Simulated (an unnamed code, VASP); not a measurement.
Two plane-wave programs on Ru

INCAR

```
  ALGO = Normal
  DIPOL = 0.5 0.5 0.324
  EDIFF = 1E-6
  ENCUT = 400
  GGA_COMPAT = False
  IDIPOL = 3
  ISIF = 2
  ISMEAR = 0
  LASPH = True
  LCHARG = False
  LDIPOL = True
  LREAL = False
  LWAVE = False
  NBANDS = 43
  NELM = 120
  NELMDL = -8
  PREC = Accurate
  SIGMA = 0.1
```

File KPOINTS:

```
k-points
0
Gamma
  12 12 1
```

POSCAR

```
Ru
1.0
    2.6740588505      0.0000000000      0.0000000000
   -1.3370294253      2.3158028958      0.0000000000
    0.0000000000      0.0000000000     25.3999246690
Ru
5
Direct
    0.6666666667      0.3333333333      0.1574807820
    0.3333333333      0.6666666667      0.2406849853
    0.6666666667      0.3333333333      0.3240221034
    0.3333333333      0.6666666667      0.4078536871
    0.6666666667      0.3333333333      0.4881874585
```

Input for the unnamed code:

```yaml
crystal:
  lattice:
    - [2.6740588505, 0.0, 0.0]
    - [-1.3370294253, 2.3158028958, 0.0]
    - [0.0, 0.0, 25.399924669]
  atoms:
    - { symbol: Ru, position: [0.6666666667, 0.3333333333, 0.157480782] }
    - { symbol: Ru, position: [0.3333333333, 0.6666666667, 0.2406849853] }
    - { symbol: Ru, position: [0.6666666667, 0.3333333333, 0.3240221034] }
    - { symbol: Ru, position: [0.3333333333, 0.6666666667, 0.4078536871] }
    - { symbol: Ru, position: [0.6666666667, 0.3333333333, 0.4881874585] }
basis:
  ecutwfc: 420
kpoints:
  mp_grid: { grid: [12, 12, 1] }
hamiltonian:
  xc: lda
  pseudopotentials: { kind: paw, paw: { folder: soft_1 } }
scf:
  occupations: { method: gaussian, width: 0.1 }
output:
  forces: true
  eigenvalues: true
efield:
  axis: 3
  dipole_correction: true
  ramp_width: 0.04
```

Alike in both runs: task single point; functional LDA; k mesh 12 × 12 × 1; occupations gaussian, width 0.1 eV; no spin polarisation.

|  | VASP | unnamed code |
| --- | --- | --- |
| version | VASP 6.6.1 | unnamed code |
| potentials or method | VASP PAW LDA potentials, release 64 (Ru_pv), cutoff 400 eV | scalar-relativistic, plane waves, PAW |
| valence electrons in the cell | 70 | 80 |

```tsv
	VASP	unnamed code	unnamed code less VASP
gap on the k mesh at the Fermi level (eV)	none	none	-
rms of the force components (eV/Å)	0.265	0.273	+0.0078
```

LDA's correlation is that of Perdew and Zunger in VASP and of Perdew and Wang (1992) in the unnamed code. Atom by atom the forces differ by 0.021 eV/Å (rms over components). A gap of «none» marks a metal or a gap that the smearing closes. VASP's potentials hold 70 valence electrons a cell and the unnamed code's 80, so a difference there can come from the potentials and not from the codes.

Cost of the runs:

- unnamed code: 5.9 s of wall time on 2 threads of an Intel Xeon Platinum 8488C (Sapphire Rapids), started by `dft run input.yaml --threads 2 --pin off --max-ram 6144MiB --backend cpu --events-out ev --progress --plain --runs-dir out`.

Each run was timed once on a host shared with other jobs, which can slow it. A run may also have computed things that aren't shown. The unnamed code was a development build.
